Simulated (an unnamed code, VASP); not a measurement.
## Two plane-wave programs on Be

```xyz
2
Lattice="2.2646 0.0000 0.0000 -1.1323 1.9612 0.0000 0.0000 0.0000 3.5613" Properties=species:S:1:pos:R:3 pbc="T T T"
Be    0.0000    1.3075    0.8903
Be    1.1323    0.6537    2.6709
```

Alike in both runs: task single point; functional r2SCAN; k mesh 16 × 16 × 9; occupations methfessel-paxton of order 1, width 0.3 eV; no spin polarisation.

|  | VASP | unnamed code |
| --- | --- | --- |
| version | VASP 6.6.1 | unnamed code |
| potentials or method | VASP PAW PBE potentials, release 64 (Be) | plane waves (500 eV) with PAW, scalar-relativistic |
| plane-wave cutoff (eV) | 520 | 500 |
| valence electrons in the cell | 4 | 4 |

```csv
,VASP,unnamed code,unnamed code less VASP
pressure (GPa),0.2,0.0,-0.20
"traceless stress, the component that is largest in VASP (GPa)",0.00,-0.06,-0.062
```

VASP's potentials were made for PBE, not for r2SCAN.

Cost of the runs:

|  | VASP | unnamed code |
| --- | --- | --- |
| wall time | not given | 1.4 s |
| run on | 1 core | 2 threads |
| processor | Intel Xeon Platinum 8488C (Sapphire Rapids) | Arm Neoverse V1 |
| launch command | `mpirun -np 1 vasp_std > vasp.out` | `dft run input.yaml --threads 2 --pin off --max-ram 5120MiB --backend cpu --events-out ev --progress --plain --runs-dir out` |

Each run was timed once on a host shared with other jobs, which can slow it. A run may also have computed things that aren't shown. The unnamed code was a development build. These times show the scale of the cost.
